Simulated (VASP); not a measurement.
## Cu3N: relaxation of the atoms with r2SCAN

Crystal: Cu3N.

```xyz
4
Lattice="3.8105 0.0000 0.0000 0.0000 3.8105 0.0000 0.0000 0.0000 3.8105" Properties=species:S:1:pos:R:3 pbc="T T T"
Cu    1.9053    0.0000    0.0000
Cu    0.0000    1.9053    0.0000
Cu    0.0000    0.0000    1.9053
N     0.0000    0.0000    0.0000
```

| Quantity | Value |
| --- | --- |
| Program | VASP 6.6.1 |
| Task | relaxation of the atoms |
| Functional | r2SCAN |
| Potentials or basis | VASP PAW PBE potentials, release 64 (Cu, N) |
| Cutoff | 580 eV |
| k mesh | 9 × 9 × 9 |
| Occupations | fermi-dirac, width 0.1 eV |
| Spin | no spin polarisation |
| Dipole correction | no |
| Further INCAR settings | ALGO = Normal; EDIFF = 1e-07; IBRION = 2; EDIFFG = -0.01; NSW = 50 |

```
Pressure after relaxing : -1.6 GPa
Band gap on the k mesh  : 0.84 eV (least direct gap 1.29 eV)
```

Final structure:
```
Cu N
1.0
     3.81054    0.00000    0.00000
     0.00000    3.81054    0.00000
     0.00000    0.00000    3.81054
Cu N
3 1
Direct
  0.50000 0.00000 0.00000
  0.00000 0.50000 0.00000
  0.00000 0.00000 0.50000
  0.00000 0.00000 0.00000
```

Levels at points of the mesh, in eV from the valence-band top:
| k point | band 17 | band 18 | band 19 | band 20 | band 21 | band 22 |
| --- | --- | --- | --- | --- | --- | --- |
| (0.00, 0.00, 0.00) | -1.77 | -1.77 | -1.70 | 1.32 | 5.83 | 5.83 |

Wall time 3.5 min on 1 thread of Oxide Virtual Turin-like Processor, with other jobs on the host, peak memory 0.16 GiB.

Caveat: the relaxation stopped at its first step, so nothing moved; the PAW data sets were made with another functional, which shifts forces and pressure a little; an odd mesh through Γ misses points on the zone boundary, where band edges can lie.
